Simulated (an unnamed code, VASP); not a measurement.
## TaSe2: VASP beside the unnamed code

```xyz
9
Lattice="0.0000 5.8754 0.0000 -5.0883 -2.9377 0.0000 0.0000 0.0000 21.5400" Properties=species:S:1:pos:R:3 pbc="T T T"
Se   -1.6961    0.9792    7.5064
Se   -3.3835    3.9325    7.4931
Se   -5.0775    0.9950    7.5097
Se   -1.6887    1.0001   10.8582
Se   -3.3873    3.9476   10.8324
Se   -5.0736    1.0013   10.8564
Ta   -3.3810    1.9829    9.1858
Ta   -5.0840   -0.9644    9.1747
Ta   -1.6886    4.9110    9.1845
```

Alike in both runs: task single point; functional PBEsol; dispersion D3(BJ); k mesh 6 × 6 × 1; occupations gaussian, width 0.04 eV; no spin polarisation.

```csv
,VASP,unnamed code
version,VASP 6.6.1,unnamed code
potentials or method,"VASP PAW PBE potentials, release 64 (Se, Ta_pv)","scalar-relativistic, plane waves, PAW"
plane-wave cutoff (eV),400,420
valence electrons in the cell,69,135
```

|  | VASP | unnamed code | unnamed code less VASP |
| --- | --- | --- | --- |
| gap on the k mesh at the Fermi level (eV) | none | none | - |
| rms of the force components (eV/Å) | 0.094 | 0.085 | -0.0087 |

VASP's potentials were made for PBE, not for PBEsol, and the unnamed code warns of the same on its side. A gap of «none» marks a metal or a gap that the smearing closes. VASP's potentials hold 69 valence electrons a cell and the unnamed code's 135, so a difference there can come from the potentials and not from the codes. The unnamed code's warnings: xc potential rough in thin density.

Neither program's run includes spin-orbit coupling.

Cost of the runs:

|  | VASP | unnamed code |
| --- | --- | --- |
| wall time | not given | 39 s |
| run on | 1 core | 4 threads |
| processor | Intel Xeon 8259CL | Intel Xeon Platinum 8259CL (Skylake/Cascade Lake) |
| launch command | `mpirun -np 1 vasp_std > vasp.out` | `dft run input.yaml --threads 4 --pin off --max-ram 10240MiB --backend cpu --events-out ev --progress --plain --runs-dir out` |

Each time is that of a single run on a host shared with other jobs, which can slow it. A time includes anything else that the run computed. The unnamed code was a development build. These times show the scale of the cost.
